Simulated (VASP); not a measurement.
# MnS (F-43m) in VASP: a series of runs

MnS is run at these levels: PBEsol; tasks: single point.

All numbers are computed with VASP 6.6.1; they aren't measurements. Logs are shortened: lines on timing, memory, paths and dates and some standing lists are left out, and cuts for length are marked.

### 1 The cell of the first run

The structure is cubic, space group F-43m (No. 216). Conventional cell: a = 5.464 Å, b = 5.464 Å, c = 5.464 Å, α = 90.00°, β = 90.00°, γ = 90.00°. Within 3.1 Å of Mn (site symmetry -43m) lie 4 S at 2.37 Å. S (site symmetry -43m) has 4 Mn at 2.37 Å within 3.1 Å.

### 2 Single point, PBEsol, collinear spin, ferromagnetic start

INCAR reads:

```
ALGO = Normal
EDIFF = 1E-6
ENCUT = 520
GGA = PS
ISIF = 2
ISMEAR = 0
ISPIN = 2
LASPH = True
LCHARG = True
LELF = True
LMAXMIX = 4
LORBIT = 11
LREAL = False
LVHAR = True
LWAVE = False
MAGMOM = 4.29 0
NBANDS = 20
NELM = 150
PREC = Accurate
SIGMA = 0.1
```

KPOINTS reads:

```
k-points
0
Gamma
  14 14 14
```

POSCAR reads:

```
MnS
1.0
    0.0000000000      2.7319313548      2.7319313548
    2.7319313548      0.0000000000      2.7319313548
    2.7319313548      2.7319313548      0.0000000000
Mn S
1 1
Direct
    0.0000000000      0.0000000000      0.0000000000
    0.2500000000      0.2500000000      0.2500000000
```

Potentials or basis: VASP PAW PBE potentials, release 64 (Mn_pv, S).

Started as:

```console
> cat potpaw_PBE.64/Mn_pv/POTCAR potpaw_PBE.64/S/POTCAR > POTCAR
> mpirun -np 1 vasp_std > vasp.out
```

OUTCAR:

```text
EDIFF = 1E-6
   ENCUT = 520
   GGA = PS
   ISIF = 2
   ISMEAR = 0
   ISPIN = 2
   LASPH = True
   LORBIT = 11
   LREAL = False
   NELM = 150
   PREC = Accurate

 ion  position               nearest neighbor table
   1  0.000  0.000  0.000-   2 2.37   2 2.37   2 2.37   2 2.37
   2  0.250  0.250  0.250-   1 2.37   1 2.37   1 2.37   1 2.37

  LATTYP: Found a face centered cubic cell.
 ALAT       =     5.4638627096

  Lattice vectors:

 A1 = (   0.0000000000,   2.7319313548,   2.7319313548)
 A2 = (   2.7319313548,   0.0000000000,   2.7319313548)
 A3 = (   2.7319313548,   2.7319313548,   0.0000000000)

Analysis of symmetry for initial positions (statically):
=====================================================================
 Subroutine PRICEL returns:
 Original cell was already a primitive cell.

 Routine SETGRP: Setting up the symmetry group for a
 face centered cubic supercell.

 Subroutine GETGRP returns: Found 24 space group operations
 (whereof 24 operations were pure point group operations)
 out of a pool of 48 trial point group operations.

The static configuration has the point symmetry T_d .

Analysis of symmetry for dynamics (positions and initial velocities):
=====================================================================
 Subroutine PRICEL returns:
 Original cell was already a primitive cell.

 Routine SETGRP: Setting up the symmetry group for a
 face centered cubic supercell.

 Subroutine GETGRP returns: Found 24 space group operations
 (whereof 24 operations were pure point group operations)
 out of a pool of 48 trial point group operations.

The dynamic configuration has the point symmetry T_d .

Analysis of structural, dynamic, and magnetic symmetry:
=====================================================================
 Subroutine PRICEL returns:
 Original cell was already a primitive cell.

 Routine SETGRP: Setting up the symmetry group for a
 face centered cubic supercell.

 Subroutine GETGRP returns: Found 24 space group operations
 (whereof 24 operations were pure point group operations)
 out of a pool of 48 trial point group operations.

The overall configuration has the point symmetry T_d .

 Subroutine INISYM returns: Found 24 space group operations
 (whereof 24 operations are pure point group operations),
 and found     1 'primitive' translations

----------------------------------------------------------------------------------------

                                     Primitive cell

  volume of cell :      40.7793

  direct lattice vectors                    reciprocal lattice vectors
     0.000000000  2.731931355  2.731931355    -0.183020704  0.183020704  0.183020704
     2.731931355  0.000000000  2.731931355     0.183020704 -0.183020704  0.183020704
     2.731931355  2.731931355  0.000000000     0.183020704  0.183020704 -0.183020704

  length of vectors
     3.863534373  3.863534373  3.863534373     0.317001158  0.317001158  0.317001158

  position of ions in fractional coordinates (direct lattice)
     0.000000000  0.000000000  0.000000000
     0.250000000  0.250000000  0.250000000

  ion indices of the primitive-cell ions
   primitive index   ion index
                 1           1
                 2           2

----------------------------------------------------------------------------------------

 KPOINTS: k-points

Automatic generation of k-mesh.
 Grid dimensions read from file:
 generate k-points for:   14   14   14

 Generating k-lattice:

  Cartesian coordinates                     Fractional coordinates (reciprocal lattice)
    -0.013072907  0.013072907  0.013072907     0.071428571  0.000000000  0.000000000
     0.013072907 -0.013072907  0.013072907     0.000000000  0.071428571  0.000000000
     0.013072907  0.013072907 -0.013072907     0.000000000  0.000000000  0.071428571

  Length of vectors
     0.022642940  0.022642940  0.022642940

  Shift w.r.t. Gamma in fractional coordinates (k-lattice)
     0.000000000  0.000000000  0.000000000

 Subroutine IBZKPT returns following result:
 ===========================================

 Found    104 irreducible k-points:

 Following reciprocal coordinates:
            Coordinates               Weight
  0.000000  0.000000  0.000000      1.000000
  0.071429  0.000000  0.000000      8.000000
  0.142857  0.000000  0.000000      8.000000
  0.214286  0.000000  0.000000      8.000000
  0.285714  0.000000  0.000000      8.000000
  0.357143  0.000000  0.000000      8.000000
[... 16 lines left out ...]
  0.214286  0.142857  0.000000     24.000000
  0.285714  0.142857  0.000000     24.000000
 [... further k-points ...]
   k-points           NKPTS =    104   k-points in BZ     NKDIM =    104   number of bands    NBANDS=     20
   number of dos      NEDOS =    301   number of ions     NIONS =      2
   total plane-waves  NPLWV =  27000
   dimension x,y,z NGX =    30 NGY =   30 NGZ =   30
   dimension x,y,z NGXF=    60 NGYF=   60 NGZF=   60
   ions per type =               1   1
   NGX,Y,Z   is equivalent  to a cutoff of  12.91, 12.91, 12.91 a.u.
   NGXF,Y,Z  is equivalent  to a cutoff of  25.82, 25.82, 25.82 a.u.
 SYSTEM =  unknown system
   PREC   = accura    normal or accurate (medium, high low for compatibility)
   ISTART =      0    job   : 0-new  1-cont  2-samecut
   ICHARG =      2    charge: 1-file 2-atom 10-const
   ISPIN  =      2    spin polarized calculation?
   LNONCOLLINEAR =      F non collinear calculations
   LSORBIT =      F    spin-orbit coupling
   LASPH  =      T    aspherical Exc in radial PAW
   ENCUT  =  520.0 eV  38.22 Ry    6.18 a.u.   7.18  7.18  7.18*2*pi/ulx,y,z
   NELM   =    150;   NELMIN=  2; NELMDL= -5     # of ELM steps
   EDIFF  = 0.1E-05   stopping-criterion for ELM
   LREAL  =      F    real-space projection
   EDIFFG = 0.1E-04   stopping-criterion for IOM
   NSW    =      0    number of steps for IOM
   IBRION =     -1    ionic relax: 0-MD 1-quasi-New 2-CG
   NFREE  =      0    steps in history (QN), initial steepest desc. (CG)
   ISIF   =      2    stress and relaxation
   ISYM   =      2    0-nonsym 1-usesym 2-fastsym
   POTIM  = 0.5000    time-step for ionic-motion
   TEBEG  =    0.0;   TEEND  =   0.0 temperature during run
   PSTRESS=    0.0 pullay stress
   NELECT =      19.0000    total number of electrons
   NUPDOWN=      -1.0000    fix difference up-down
   EMIN   =  10.00;   EMAX   =-10.00  energy-range for DOS
   EFERMI =   0.00;   METHOD = LEGACY
   ISMEAR =     0;   SIGMA  =   0.10  broadening in eV -4-tet -1-fermi 0-gaus
   EFERMI_NEDOS =   21; number of points for ismear=-14 and -15
   IALGO  =     38    algorithm
   IMIX   =      4    mixing-type and parameters
     AMIX     =   0.40;   BMIX     =  1.00
     AMIX_MAG =   1.60;   BMIX_MAG =  1.00
  volume/ion in A,a.u.               =      20.39       137.60
  Fermi-wavevector in a.u.,A,eV,Ry     =   1.269150  2.398346 21.915468  1.610741
  Thomas-Fermi vector in A             =   2.402207
   LORBIT       =     11    0 simple, 1 ext, 2 COOP (PROOUT), +10 PAW based schemes
   GGA     = PS    functional components
   LHFCALC =     F    Hartree Fock is set to
   AEXX    =    0.0000 exact exchange contribution
   IVDW    =     0    specifies the selected vdW correction
   LEPSILON=     F    determine dielectric tensor
   LRPA    =     F    only Hartree local field effects (RPA)
 spin polarized calculation
 Gauss-broadening in eV      SIGMA  =   0.10
  energy-cutoff  :      520.00
  volume of cell :       40.78
 maximum number of plane-waves:      1117
 NGX is ok and might be reduce to    30

 number of electron      19.0000009 magnetization       4.6100891

 Free energy of the ion-electron system (eV)
  ---------------------------------------------------
  ext. energy  EPLUGINS =         0.00000000
  ---------------------------------------------------
  free energy    TOTEN  =       -14.77385574 eV

  energy without entropy =      -14.76668819  energy(sigma->0) =      -14.77027197

 E-fermi :   4.8642     XC(G=0):  -9.8916

 val. band max:        4.8616778054   @ k =   0.3571   0.1429   0.0714
 cond. band min:       4.8726970982   @ k =   0.4286   0.3571   0.0714
 fundamental gap:      0.0110192927
 Fermi energy:         4.8642402998

 spin component 1

 k-point     1 :       0.0000    0.0000    0.0000
  band No.  band energies     occupation
      1     -45.4197      1.00000
      2     -45.4197      1.00000
      3     -45.4197      1.00000
      4      -9.2739      1.00000
      5      -0.0343      1.00000
      6      -0.0343      1.00000
[... 12 lines left out ...]
     19      17.4023      0.00000
     20      17.9982      0.00000

 k-point     2 :       0.0714    0.0000    0.0000
  band No.  band energies     occupation
      1     -45.4199      1.00000
      2     -45.4197      1.00000
      3     -45.4197      1.00000
      4      -9.2391      1.00000
      5      -0.0942      1.00000
      6      -0.0204      1.00000
[... 12 lines left out ...]
     19      17.2712      0.00000
     20      18.1930      0.00000

 k-point     3 :       0.1429    0.0000    0.0000
  band No.  band energies     occupation
      1     -45.4206      1.00000
      2     -45.4198      1.00000
      3     -45.4198      1.00000
      4      -9.1395      1.00000
      5      -0.2557      1.00000
      6       0.0178      1.00000
[... 12 lines left out ...]
     19      16.8105      0.00000
     20      19.0499      0.00000

 k-point     4 :       0.2143    0.0000    0.0000
  band No.  band energies     occupation
      1     -45.4216      1.00000
      2     -45.4200      1.00000
      3     -45.4200      1.00000
      4      -8.9895      1.00000
      5      -0.4765      1.00000
      6       0.0697      1.00000
[... 429 lines left out ...]
 k-point    23 :       0.2143    0.1429    0.0000
  band No.  band energies     occupation
      1     -45.4213      1.00000
      2     -45.4202      1.00000
      3     -45.4202      1.00000
      4      -8.9832      1.00000
      5      -0.4774      1.00000
      6       0.0864      1.00000
[... 12 lines left out ...]
     19      18.1793      0.00000
     20      19.5895      0.00000

 k-point    24 :       0.2857    0.1429    0.0000
  band No.  band energies     occupation
      1     -45.4222      1.00000
      2     -45.4204      1.00000
      3     -45.4204      1.00000
      4      -8.8319      1.00000
      5      -0.6468      1.00000
      6       0.1171      1.00000
[... 12 lines left out ...]
     19      17.7295      0.00000
     20      20.7795      0.00000

 [... further k-points ...]

 spin component 2

 k-point     1 :       0.0000    0.0000    0.0000
  band No.  band energies     occupation
      1     -41.1274      1.00000
      2     -41.1274      1.00000
      3     -41.1274      1.00000
      4      -8.9608      1.00000
      5       1.4404      1.00000
      6       1.4404      1.00000
[... 12 lines left out ...]
     19      18.1700      0.00000
     20      18.8684      0.00000

 k-point     2 :       0.0714    0.0000    0.0000
  band No.  band energies     occupation
      1     -41.1278      1.00000
      2     -41.1275      1.00000
      3     -41.1275      1.00000
      4      -8.9278      1.00000
      5       1.3164      1.00000
      6       1.4474      1.00000
[... 12 lines left out ...]
     19      17.9739      0.00000
     20      19.1879      0.00000

 k-point     3 :       0.1429    0.0000    0.0000
  band No.  band energies     occupation
      1     -41.1287      1.00000
      2     -41.1276      1.00000
      3     -41.1276      1.00000
      4      -8.8333      1.00000
      5       0.9948      1.00000
      6       1.4661      1.00000
[... 12 lines left out ...]
     19      17.5804      0.00000
     20      20.0748      0.00000

 k-point     4 :       0.2143    0.0000    0.0000
  band No.  band energies     occupation
      1     -41.1302      1.00000
      2     -41.1279      1.00000
      3     -41.1279      1.00000
      4      -8.6912      1.00000
      5       0.5777      1.00000
      6       1.4909      1.00000
[... 429 lines left out ...]
 k-point    23 :       0.2143    0.1429    0.0000
  band No.  band energies     occupation
      1     -41.1297      1.00000
      2     -41.1282      1.00000
      3     -41.1281      1.00000
      4      -8.6853      1.00000
      5       0.6808      1.00000
      6       1.4395      1.00000
[... 12 lines left out ...]
     19      18.9290      0.00000
     20      20.4568      0.00000

 k-point    24 :       0.2857    0.1429    0.0000
  band No.  band energies     occupation
      1     -41.1310      1.00000
      2     -41.1285      1.00000
      3     -41.1284      1.00000
      4      -8.5422      1.00000
      5       0.3555      1.00000
      6       1.4273      1.00000
[... 12 lines left out ...]
     19      18.5776      0.00000
     20      21.5785      0.00000

 [... further k-points ...]

------------------------ aborting loop because EDIFF is reached ----------------------------------------

  FORCE on cell =-STRESS in cart. coord.  units (eV):
  Direction    XX          YY          ZZ          XY          YZ          ZX
  --------------------------------------------------------------------------------------
  -------------------------------------------------------------------------------------
  Total        0.0360657      0.0360657      0.0360657      0.0000000      0.0000000     -0.0000000
  in kB        1.4169849      1.4169849      1.4169849      0.0000000      0.0000000     -0.0000000
  external PRESSURE =       1.4169849 kB  Pullay stress =       0.0000000 kB

 VOLUME and BASIS-vectors are now :
 -----------------------------------------------------------------------------
  energy-cutoff  :      520.00
  volume of cell :       40.78
      direct lattice vectors                 reciprocal lattice vectors
     0.000000000  2.731931355  2.731931355    -0.183020704  0.183020704  0.183020704
     2.731931355  0.000000000  2.731931355     0.183020704 -0.183020704  0.183020704
     2.731931355  2.731931355  0.000000000     0.183020704  0.183020704 -0.183020704

 POSITION                                       TOTAL-FORCE (eV/Angst)
 -----------------------------------------------------------------------------------
      0.00000      0.00000      0.00000        -0.000000      0.000000      0.000000
      1.36597      1.36597      1.36597         0.000000     -0.000000     -0.000000
 -----------------------------------------------------------------------------------
    total drift:                               -0.000001     -0.000001     -0.000001

  FREE ENERGIE OF THE ION-ELECTRON SYSTEM (eV)
  ---------------------------------------------------
  free  energy   TOTEN  =       -14.7738557403 eV

  energy  without entropy=      -14.7666881899  energy(sigma->0) =      -14.77027197

 total charge

# of ion       s       p       d       tot
------------------------------------------
    1        0.278   6.243   4.942  11.463
    2        1.312   2.428   0.000   3.740
--------------------------------------------------
tot          1.590   8.671   4.942  15.203

 magnetization (x)

# of ion       s       p       d       tot
------------------------------------------
    1        0.048   0.068   3.988   4.104
    2        0.009   0.045   0.000   0.054
--------------------------------------------------
tot          0.057   0.113   3.988   4.158
```

Wall time 3 min (1 thread of Intel Xeon Platinum 8259CL at 2.50GHz (Skylake/Cascade Lake), shared host); peak memory 0.27 GiB.

Results:

| Item | Value |
| --- | --- |
| Free energy | -14.7739 eV |
| Pressure | 0.1 GPa |
| Net moment | 4.61 μB per cell |
| Site moments | Mn +4.10; S +0.05 μB |
| Valence electrons inside the program's atomic spheres | Mn 11.46; S 3.74 |

Caveat: the PAW data sets were made with another functional, which shifts forces and pressure a little; a cell with one magnetic atom can't hold antiferromagnetic order, which such compounds often take; semilocal functionals often make such compounds metallic where correlation or magnetic order opens a gap, which also shifts bond lengths. With open d or f shells a metallic result of PBEsol can be an artefact of self-interaction; +U or a hybrid may open a gap.

### 3 Single point, PBEsol, collinear spin, ferromagnetic start (21.00 Å³/atom)

This run uses another cell than the first one, of 21.00 Å³/atom.

INCAR reads:

```
SYSTEM = MnS
  ALGO = Normal
  EDIFF = 1E-6
  ENCUT = 520
  GGA = PS
  ISIF = 2
  ISMEAR = 0
  ISPIN = 2
  LASPH = .True.
  LCHARG = .False.
  LMAXMIX = 4
  LORBIT = 11
  LREAL = .False.
  LWAVE = .False.
  MAGMOM = 4.29 0
  NBANDS = 20
  NELM = 150
  PREC = Accurate
  SIGMA = 0.1
```

KPOINTS reads:

```
k-points
0
Gamma
  14 14 14
  0 0 0
```

POSCAR reads:

```
MnS
1.0
    0.0000000000      2.7589819393      2.7589819393
    2.7589819393      0.0000000000      2.7589819393
    2.7589819393      2.7589819393      0.0000000000
Mn S
1 1
Direct
    0.0000000000      0.0000000000      0.0000000000
    0.2500000000      0.2500000000      0.2500000000
```

Potentials or basis: VASP PAW PBE potentials, release 64 (Mn_pv, S).

Started as:

```console
> cat potpaw_PBE.64/Mn_pv/POTCAR potpaw_PBE.64/S/POTCAR > POTCAR
> mpirun -np 1 vasp_std > vasp.out
```

It took 2.9 min on 1 thread of Intel Xeon Platinum 8259CL at 2.50GHz (Skylake/Cascade Lake), shared host; peak memory 0.27 GiB.

It converged, with:

* Free energy: -14.7723 eV
* Pressure: -0.7 GPa
* Net moment: 4.74 μB per cell
* Site moments: Mn +4.20; S +0.07 μB
* Valence electrons inside the program's atomic spheres: Mn 11.43; S 3.74

Levels at points of the mesh, in eV from the Fermi level:
Spin up:
```tsv
k point	band 10	band 11	band 12	band 13	band 14	band 15
(0.00, 0.00, 0.00)	0.57	0.57	0.57	1.16	5.99	5.99
(0.50, 0.00, 0.00)	-2.68	-0.54	-0.54	3.13	6.45	6.45
(0.50, 0.50, 0.00)	-2.53	-1.98	-1.98	2.88	4.50	9.46
```
Spin down:
```
           k point  band 3  band 4  band 5  band 6  band 7  band 8  band 9  band 10  band 11  band 12
(0.00, 0.00, 0.00)  -46.00  -13.70   -3.34   -3.34   -3.34    0.86    0.86     2.06     3.23     3.23
(0.50, 0.00, 0.00)  -46.00  -12.99   -5.28   -3.25   -3.25    0.90    1.00     1.00     2.17     2.17
(0.50, 0.50, 0.00)  -46.00  -12.76   -5.18   -3.34   -3.34   -0.12    0.89     1.33     1.36     1.36
```

Caveat: the PAW data sets were made with another functional, which shifts forces and pressure a little; a cell with one magnetic atom can't hold antiferromagnetic order, which such compounds often take; semilocal functionals often make such compounds metallic where correlation or magnetic order opens a gap, which also shifts bond lengths. With open d or f shells a metallic result of PBEsol can be an artefact of self-interaction; +U or a hybrid may open a gap.
